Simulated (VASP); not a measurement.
# Nb (P-1) in VASP: single point with PBE

Aim: the single point of Nb with PBE.

Everything below comes from runs of VASP 6.6.1. Logs are shortened: lines on timing, memory, paths and dates and some standing lists are left out, and cuts for length are marked.

**1. The cell of the first run**

The typed cell holds 2 atoms: a = 3.328 Å, b = 3.328 Å, c = 3.328 Å, α = 90.00°, β = 90.00°, γ = 90.00°.

**2. Single point, PBE (atoms moved at random)**

The input, INCAR:

```
SYSTEM = Nb
ALGO = Fast
EDIFF = 1E-6
ENCUT = 520
GGA = PE
ISIF = 2
ISMEAR = -1
LASPH = .True.
LCHARG = .False.
LREAL = .False.
LWAVE = .False.
NBANDS = 20
NELM = 100
PREC = Accurate
SIGMA = 0.05
```

The input, KPOINTS:

```
k-points
0
Gamma
  8 8 8
  0 0 0
```

The input, POSCAR:

```
Nb
1.0
    0.0000000000     -3.3279000000      0.0000000000
   -3.3279000000      0.0000000000      0.0000000000
    0.0000000000      0.0000000000     -3.3279000000
Nb
2
Direct
    0.4451964400      0.4883135200      0.4704438000
    0.0548035600      0.0116864800      0.0295562000
```

Potentials or basis: VASP PAW PBE potentials, release 64 (Nb_sv).

Launch:

```sh
cat potpaw_PBE.64/Nb_sv/POTCAR > POTCAR
mpirun -np 1 vasp_std > vasp.out
```

OUTCAR:

```text
SYSTEM = Nb
   EDIFF = 1E-6
   ENCUT = 520
   GGA = PE
   ISIF = 2
   ISMEAR = -1
   LASPH = .True.
   LREAL = .False.
   NELM = 100
   PREC = Accurate

 ion  position               nearest neighbor table
   1  0.445  0.488  0.470-   2 2.52   2 2.62   2 2.77   2 2.86   2 2.96
   2  0.055  0.012  0.030-   1 2.52   1 2.62   1 2.77   1 2.86   1 2.96

  LATTYP: Found a simple cubic cell.
 ALAT       =     3.3279000000

  Lattice vectors:

 A1 = (   0.0000000000,  -3.3279000000,   0.0000000000)
 A2 = (  -3.3279000000,   0.0000000000,   0.0000000000)
 A3 = (   0.0000000000,   0.0000000000,  -3.3279000000)

Analysis of symmetry for initial positions (statically):
=====================================================================
 Subroutine PRICEL returns:
 Original cell was already a primitive cell.

 Routine SETGRP: Setting up the symmetry group for a
 simple cubic supercell.

 Subroutine GETGRP returns: Found  2 space group operations
 (whereof  1 operations were pure point group operations)
 out of a pool of 48 trial point group operations.

The static configuration has the point symmetry C_1 .
 The point group associated with its full space group is S_2 .

Analysis of symmetry for dynamics (positions and initial velocities):
=====================================================================
 Subroutine PRICEL returns:
 Original cell was already a primitive cell.

 Routine SETGRP: Setting up the symmetry group for a
 simple cubic supercell.

 Subroutine GETGRP returns: Found  2 space group operations
 (whereof  1 operations were pure point group operations)
 out of a pool of 48 trial point group operations.

The dynamic configuration has the point symmetry C_1 .
 The point group associated with its full space group is S_2 .

 Subroutine INISYM returns: Found  2 space group operations
 (whereof  1 operations are pure point group operations),
 and found     1 'primitive' translations

----------------------------------------------------------------------------------------

                                     Primitive cell

  volume of cell :      36.8562

  direct lattice vectors                    reciprocal lattice vectors
[... 79 lines left out ...]
   ISTART =      0    job   : 0-new  1-cont  2-samecut
   ICHARG =      2    charge: 1-file 2-atom 10-const
   ISPIN  =      1    spin polarized calculation?
   LNONCOLLINEAR =      F non collinear calculations
   LSORBIT =      F    spin-orbit coupling
   LASPH  =      T    aspherical Exc in radial PAW
   ENCUT  =  520.0 eV  38.22 Ry    6.18 a.u.   6.19  6.19  6.19*2*pi/ulx,y,z
   NELM   =    100;   NELMIN=  2; NELMDL= -5     # of ELM steps
   EDIFF  = 0.1E-05   stopping-criterion for ELM
   LREAL  =      F    real-space projection
   EDIFFG = 0.1E-04   stopping-criterion for IOM
   NSW    =      0    number of steps for IOM
   IBRION =     -1    ionic relax: 0-MD 1-quasi-New 2-CG
   NFREE  =      0    steps in history (QN), initial steepest desc. (CG)
   ISIF   =      2    stress and relaxation
   ISYM   =      2    0-nonsym 1-usesym 2-fastsym
   POTIM  = 0.5000    time-step for ionic-motion
   TEBEG  =    0.0;   TEEND  =   0.0 temperature during run
   PSTRESS=    0.0 pullay stress
   NELECT =      26.0000    total number of electrons
   NUPDOWN=      -1.0000    fix difference up-down
   EMIN   =  10.00;   EMAX   =-10.00  energy-range for DOS
   EFERMI =   0.00;   METHOD = LEGACY
   ISMEAR =    -1;   SIGMA  =   0.05  broadening in eV -4-tet -1-fermi 0-gaus
   EFERMI_NEDOS =   21; number of points for ismear=-14 and -15
   IALGO  =     68    algorithm
   IMIX   =      4    mixing-type and parameters
     AMIX     =   0.40;   BMIX     =  1.00
     AMIX_MAG =   1.60;   BMIX_MAG =  1.00
  volume/ion in A,a.u.               =      18.43       124.36
  Fermi-wavevector in a.u.,A,eV,Ry     =   1.457345  2.753983 28.896790  2.123854
  Thomas-Fermi vector in A             =   2.574157
   LORBIT       =      0    0 simple, 1 ext, 2 COOP (PROOUT), +10 PAW based schemes
   GGA     = PE    functional components
   LHFCALC =     F    Hartree Fock is set to
   AEXX    =    0.0000 exact exchange contribution
   IVDW    =     0    specifies the selected vdW correction
   LEPSILON=     F    determine dielectric tensor
   LRPA    =     F    only Hartree local field effects (RPA)
 non-spin polarized calculation
 RMM-DIIS sequential band-by-band and
  energy-cutoff  :      520.00
  volume of cell :       36.86
 maximum number of plane-waves:      1021
 NGX is ok and might be reduce to    28
   NGX = 13   NGY = 13   NGZ = 13

 number of electron      26.0000000 magnetization

 Free energy of the ion-electron system (eV)
  ---------------------------------------------------
  ext. energy  EPLUGINS =         0.00000000
  ---------------------------------------------------
  free energy    TOTEN  =       -19.77502178 eV

  energy without entropy =      -19.75015751  energy(sigma->0) =      -19.76258965

 E-fermi :  10.9220     XC(G=0): -12.3257

 val. band max:       10.9173359653   @ k =  -0.1250   0.5000   0.0000
 cond. band min:      10.9248847058   @ k =   0.0000   0.2500   0.0000
 fundamental gap:      0.0075487405
 Fermi energy:        10.9220089754

 k-point     1 :       0.0000    0.0000    0.0000
  band No.  band energies     occupation
      1     -43.5785      2.00000
      2     -43.0317      2.00000
      3     -20.0005      2.00000
      4     -19.8541      2.00000
      5     -19.6247      2.00000
      6     -18.9797      2.00000
[... 541 lines left out ...]
     19      16.7824      0.00000
     20      18.8180      0.00000

 [... further k-points ...]

------------------------ aborting loop because EDIFF is reached ----------------------------------------

  FORCE on cell =-STRESS in cart. coord.  units (eV):
  Direction    XX          YY          ZZ          XY          YZ          ZX
  --------------------------------------------------------------------------------------
  -------------------------------------------------------------------------------------
  Total        1.8070573     -0.1765439      1.3945788     -0.0015104      0.0589813     -0.0584735
  in kB       78.5546136     -7.6745431     60.6237558     -0.0656577      2.5639750     -2.5419014
  external PRESSURE =      43.8346088 kB  Pullay stress =       0.0000000 kB

 VOLUME and BASIS-vectors are now :
 -----------------------------------------------------------------------------
  energy-cutoff  :      520.00
  volume of cell :       36.86
      direct lattice vectors                 reciprocal lattice vectors
     0.000000000 -3.327900000  0.000000000     0.000000000 -0.300489798  0.000000000
    -3.327900000  0.000000000  0.000000000    -0.300489798  0.000000000  0.000000000
     0.000000000  0.000000000 -3.327900000     0.000000000  0.000000000 -0.300489798

 POSITION                                       TOTAL-FORCE (eV/Angst)
 -----------------------------------------------------------------------------------
     -1.62506     -1.48157     -1.56559        -0.633487     -2.430997     -1.580015
     -0.03889     -0.18238     -0.09836         0.633487      2.430997      1.580015
 -----------------------------------------------------------------------------------
    total drift:                                0.000000     -0.000000     -0.000000

  FREE ENERGIE OF THE ION-ELECTRON SYSTEM (eV)
  ---------------------------------------------------
  free  energy   TOTEN  =       -19.7750217825 eV

  energy  without entropy=      -19.7501575090  energy(sigma->0) =      -19.76258965
```

OSZICAR:

```text
N       E                     dE             d eps       ncg     rms          rms(c)
DAV:   1     0.295337590657E+03    0.29534E+03   -0.14370E+04 10400   0.136E+03
[... 22 lines left out ...]
RMM:  24    -0.197751103399E+02   -0.69633E-04   -0.13465E-04 19885   0.126E-01    0.185E-01
RMM:  25    -0.197750644825E+02    0.45857E-04   -0.37513E-05 17105   0.646E-02    0.139E-01
RMM:  26    -0.197750321567E+02    0.32326E-04   -0.48604E-05 17453   0.845E-02    0.807E-02
RMM:  27    -0.197750255916E+02    0.65651E-05   -0.17469E-05 15786   0.499E-02    0.576E-02
RMM:  28    -0.197750230495E+02    0.25422E-05   -0.13638E-05 15099   0.381E-02    0.384E-02
RMM:  29    -0.197750216705E+02    0.13790E-05   -0.84136E-06 13286   0.316E-02    0.247E-02
RMM:  30    -0.197750217825E+02   -0.11200E-06   -0.51844E-06 11202   0.222E-02
   1 F= -.19775022E+02 E0= -.19762590E+02  d E =-.248643E-01
```

It took 10 min on 1 thread of AMD EPYC 7R43 (Zen 3), shared host; peak memory 0.23 GiB.

What came out:

```yaml
Free_energy: -19.7750 eV
Pressure: 4.4 GPa
Largest_force: 2.968 eV/Å
Band_gap_on_the_k_mesh: zero (bands 13 and 14 overlap by 2.45 eV)
```

Forces in eV/Å, atoms in the order of the input:
```
Nb  -0.633 -2.431 -1.580
Nb   0.633  2.431  1.580
```

Stress tensor (GPa, compression positive):
```
 7.86 -0.01 -0.25
-0.01 -0.77  0.26
-0.25  0.26  6.06
```

Caveat: the cell differs from its parent crystal (atoms moved at random); the stress differs along the axes, from -1 to 8 GPa; forces of over 1 eV/Å act on the atoms, so gaps and moduli don't describe the material at rest.
